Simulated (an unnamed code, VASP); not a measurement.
HgTe in VASP and in the unnamed code

```
Hg Te
1.0
     0.00000    2.82846    2.82846
     2.82846    0.00000    2.82846
     2.82846    2.82846    0.00000
Hg Te
1 1
Direct
  0.00000 0.00000 0.00000
  0.50000 0.50000 0.50000
```

Change from the starting cell: volume scaled by 0.78, to set the pressure.

Alike in both runs: task single point; functional PBE; k mesh 12 × 12 × 12; occupations fermi-dirac, width 0.08 eV; no spin polarisation.

|  | VASP | unnamed code |
| --- | --- | --- |
| version | VASP 6.6.1 | unnamed code |
| potentials or method | VASP PAW PBE potentials, release 64 (Hg, Te) | PAW with the unnamed code's default frozen-core files, scalar-relativistic |
| plane-wave cutoff (eV) | 520 | 420 |
| valence electrons in the cell | 18 | 36 |

The unnamed code gave:

* pressure (GPa): 22.2

Problem. What did VASP give for the same quantities?

Solution. Pressure (GPa): 22.6.

The functional is the same, so the differences come from potentials, cutoffs and numerics. VASP's potentials hold 18 valence electrons a cell and the unnamed code's 36, so a difference there can come from the potentials and not from the codes.

Spin-orbit coupling is off throughout.

Cost of the runs:

- unnamed code: 2.6 s of wall time on 1 thread of an Arm Neoverse V2, started by `dft run input.yaml --threads 1 --pin off --max-ram 3584MiB --backend cpu --events-out ev --progress --plain --runs-dir out`.

Each run was timed once on a shared host, so it is rough. A time includes anything else that the run computed. The unnamed code was a development build.
